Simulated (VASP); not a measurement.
# Hf (P6_3/mmc) in VASP: single point with LDA

Aim: the single point of Hf with LDA.

All numbers are computed with VASP 6.6.1; they aren't measurements. Logs are shortened: lines on timing, memory, paths and dates and some standing lists are left out, and cuts for length are marked.

## 1. The cell of the first run

The structure is hexagonal, space group P6_3/mmc (No. 194). Conventional cell: a = 3.121 Å, b = 3.121 Å, c = 4.939 Å, α = 90.00°, β = 90.00°, γ = 120.00°. Hf (site symmetry -6m2) has 12 Hf at 3.06 to 3.12 Å within 4.0 Å.

## 2. Single point, LDA

The input, INCAR:

```
ALGO     = Normal         # electronic algorithm
EDIFF    = 1E-6           # SCF threshold, eV
ENCUT    = 500            # plane-wave cutoff, eV
GGA      = CA             # functional
GGA_COMPAT= F            
ISIF     = 2              # what is computed and relaxed
ISMEAR   = 0              # smearing method
LASPH    = T              # aspherical terms in the spheres
LCHARG   = F              # write CHGCAR
LREAL    = F              # projectors in reciprocal space
LWAVE    = F              # write WAVECAR
NBANDS   = 17             # bands
NELM     = 120            # most SCF steps
PREC     = Accurate       # precision mode
SIGMA    = 0.1            # smearing width, eV
```

The input, KPOINTS:

```
k-points
0
Gamma
  15 15 8
```

The input, POSCAR:

```
Hf
1.0
    3.1209296433      0.0000000000      0.0000000000
   -1.5604648216      2.7028043545      0.0000000000
    0.0000000000      0.0000000000      4.9386878261
Hf
2
Direct
    0.3333333333      0.6666666667      0.2500000000
    0.6666666667      0.3333333333      0.7500000000
```

Potentials or basis: VASP PAW LDA potentials, release 64 (Hf_pv).

On the command line:

```sh
> cat potpaw_LDA.64/Hf_pv/POTCAR > POTCAR
> mpirun -np 1 vasp_std > vasp.out
```

OUTCAR:

```text
EDIFF = 1E-6
   ENCUT = 500
   GGA = CA
   ISIF = 2
   ISMEAR = 0
   LASPH = T
   LREAL = F
   NELM = 120
   PREC = Accurate

 ion  position               nearest neighbor table
   1  0.333  0.667  0.250-   2 3.06   2 3.06   2 3.06   2 3.06   2 3.06   2 3.06
   2  0.667  0.333  0.750-   1 3.06   1 3.06   1 3.06   1 3.06   1 3.06   1 3.06

  LATTYP: Found a hexagonal cell.
 ALAT       =     3.1209296433
 C/A-ratio  =     1.5824412565

  Lattice vectors:

 A1 = (   3.1209296433,   0.0000000000,   0.0000000000)
 A2 = (  -1.5604648216,   2.7028043545,   0.0000000000)
 A3 = (   0.0000000000,   0.0000000000,   4.9386878261)

Analysis of symmetry for initial positions (statically):
=====================================================================
 Subroutine PRICEL returns:
 Original cell was already a primitive cell.

 Routine SETGRP: Setting up the symmetry group for a
 hexagonal supercell.

 Subroutine GETGRP returns: Found 24 space group operations
 (whereof 12 operations were pure point group operations)
 out of a pool of 24 trial point group operations.

The static configuration has the point symmetry D_3d.
 The point group associated with its full space group is D_6h.

Analysis of symmetry for dynamics (positions and initial velocities):
=====================================================================
 Subroutine PRICEL returns:
 Original cell was already a primitive cell.

 Routine SETGRP: Setting up the symmetry group for a
 hexagonal supercell.

 Subroutine GETGRP returns: Found 24 space group operations
 (whereof 12 operations were pure point group operations)
 out of a pool of 24 trial point group operations.

The dynamic configuration has the point symmetry D_3d.
 The point group associated with its full space group is D_6h.

 Subroutine INISYM returns: Found 24 space group operations
 (whereof 12 operations are pure point group operations),
 and found     1 'primitive' translations

----------------------------------------------------------------------------------------

                                     Primitive cell

  volume of cell :      41.6591

  direct lattice vectors                    reciprocal lattice vectors
[... 82 lines left out ...]
   LNONCOLLINEAR =      F non collinear calculations
   LSORBIT =      F    spin-orbit coupling
   LASPH  =      T    aspherical Exc in radial PAW
   ENCUT  =  500.0 eV  36.75 Ry    6.06 a.u.   5.69  5.69  9.00*2*pi/ulx,y,z
   NELM   =    120;   NELMIN=  2; NELMDL= -5     # of ELM steps
   EDIFF  = 0.1E-05   stopping-criterion for ELM
   LREAL  =      F    real-space projection
   EDIFFG = 0.1E-04   stopping-criterion for IOM
   NSW    =      0    number of steps for IOM
   IBRION =     -1    ionic relax: 0-MD 1-quasi-New 2-CG
   NFREE  =      0    steps in history (QN), initial steepest desc. (CG)
   ISIF   =      2    stress and relaxation
   ISYM   =      2    0-nonsym 1-usesym 2-fastsym
   POTIM  = 0.5000    time-step for ionic-motion
   TEBEG  =    0.0;   TEEND  =   0.0 temperature during run
   PSTRESS=    0.0 pullay stress
   NELECT =      20.0000    total number of electrons
   NUPDOWN=      -1.0000    fix difference up-down
   EMIN   =  10.00;   EMAX   =-10.00  energy-range for DOS
   EFERMI =   0.00;   METHOD = LEGACY
   ISMEAR =     0;   SIGMA  =   0.10  broadening in eV -4-tet -1-fermi 0-gaus
   EFERMI_NEDOS =   21; number of points for ismear=-14 and -15
   IALGO  =     38    algorithm
   IMIX   =      4    mixing-type and parameters
     AMIX     =   0.40;   BMIX     =  1.00
     AMIX_MAG =   1.60;   BMIX_MAG =  1.00
  volume/ion in A,a.u.               =      20.83       140.56
  Fermi-wavevector in a.u.,A,eV,Ry     =   1.281882  2.422406 22.357391  1.643222
  Thomas-Fermi vector in A             =   2.414226
   LORBIT       =      0    0 simple, 1 ext, 2 COOP (PROOUT), +10 PAW based schemes
   GGA     = CA    functional components
   LHFCALC =     F    Hartree Fock is set to
   AEXX    =    0.0000 exact exchange contribution
   IVDW    =     0    specifies the selected vdW correction
   LEPSILON=     F    determine dielectric tensor
   LRPA    =     F    only Hartree local field effects (RPA)
 non-spin polarized calculation
 Gauss-broadening in eV      SIGMA  =   0.10
  energy-cutoff  :      500.00
  volume of cell :       41.66
 maximum number of plane-waves:      1087
 NGX is ok and might be reduce to    24
   NGX = 11   NGY = 11   NGZ = 19

 number of electron      19.9999997 magnetization

 Free energy of the ion-electron system (eV)
  ---------------------------------------------------
  ext. energy  EPLUGINS =         0.00000000
  ---------------------------------------------------
  free energy    TOTEN  =       -21.39369174 eV

  energy without entropy =      -21.38594541  energy(sigma->0) =      -21.38981858

 E-fermi :   5.3205     XC(G=0): -11.7999

 val. band max:        5.3155483254   @ k =   0.0000   0.0000   0.3750
 cond. band min:       5.3452334845   @ k =   0.0667   0.0000   0.2500
 fundamental gap:      0.0296851591
 Fermi energy:         5.3204694167

 k-point     1 :       0.0000    0.0000    0.0000
  band No.  band energies     occupation
      1     -25.6082      2.00000
      2     -24.6491      2.00000
      3     -24.6491      2.00000
      4     -24.4877      2.00000
      5     -24.4860      2.00000
      6     -24.4860      2.00000
[... 457 lines left out ...]
      4     -25.0090      2.00000
      5     -24.8333      2.00000
      6     -24.7691      2.00000
[... 9 lines left out ...]
     16      11.6211      0.00000
     17      12.2488      0.00000

 [... further k-points ...]

------------------------ aborting loop because EDIFF is reached ----------------------------------------

  FORCE on cell =-STRESS in cart. coord.  units (eV):
  Direction    XX          YY          ZZ          XY          YZ          ZX
  --------------------------------------------------------------------------------------
  -------------------------------------------------------------------------------------
  Total        0.0214159      0.0214159      0.0161461      0.0000000      0.0000000      0.0000000
  in kB        0.8236397      0.8236397      0.6209657      0.0000000      0.0000000      0.0000000
  external PRESSURE =       0.7560817 kB  Pullay stress =       0.0000000 kB

 VOLUME and BASIS-vectors are now :
 -----------------------------------------------------------------------------
  energy-cutoff  :      500.00
  volume of cell :       41.66
      direct lattice vectors                 reciprocal lattice vectors
     3.120929643  0.000000000  0.000000000     0.320417348  0.184993042  0.000000000
    -1.560464822  2.702804355  0.000000000     0.000000000  0.369986084  0.000000000
     0.000000000  0.000000000  4.938687826     0.000000000  0.000000000  0.202482934

 POSITION                                       TOTAL-FORCE (eV/Angst)
 -----------------------------------------------------------------------------------
     -0.00000      1.80187      1.23467         0.000000      0.000000      0.000000
      1.56046      0.90093      3.70402        -0.000000     -0.000000      0.000000
 -----------------------------------------------------------------------------------
    total drift:                               -0.000000      0.000000     -0.000000

  FREE ENERGIE OF THE ION-ELECTRON SYSTEM (eV)
  ---------------------------------------------------
  free  energy   TOTEN  =       -21.3936917395 eV

  energy  without entropy=      -21.3859454107  energy(sigma->0) =      -21.38981858
```

stdout:

```text
POSCAR found type information on POSCAR Hf
 POSCAR found :  1 types and       2 ions
 scaLAPACK will be used
 LDA part: xc-table for (Slater(with rela. corr.)+CA(PZ))
 , standard interpolation
 POSCAR, INCAR and KPOINTS ok, starting setup
 FFT: planning ... GRIDC
 FFT: planning ... GRID_SOFT
 FFT: planning ... GRID
 WAVECAR not read
 entering main loop
```

Wall time 67 s (1 thread of Intel Xeon 8481C, shared host); peak memory 0.19 GiB.

What came out:

| Item | Value |
| --- | --- |
| Free energy | -21.3937 eV |
| Pressure | 0.1 GPa |
| Band gap on the k mesh | zero (bands 10 and 11 overlap by 1.54 eV) |

Levels at points of the mesh, in eV from the Fermi level:
```
           k point  band 7  band 8  band 9  band 10  band 11  band 12  band 13  band 14
(0.00, 0.00, 0.00)   -7.57   -3.95    1.06     1.11     1.11     1.41     2.00     2.00
(0.00, 0.00, 0.50)   -5.45   -5.45    0.10     0.10     0.99     0.99     0.99     0.99
```

Caveat: spin-orbit coupling is left out, which moves the levels of the heavy elements.

The gap in the log of VASP goes by the Fermi energy; the results here count the filled bands.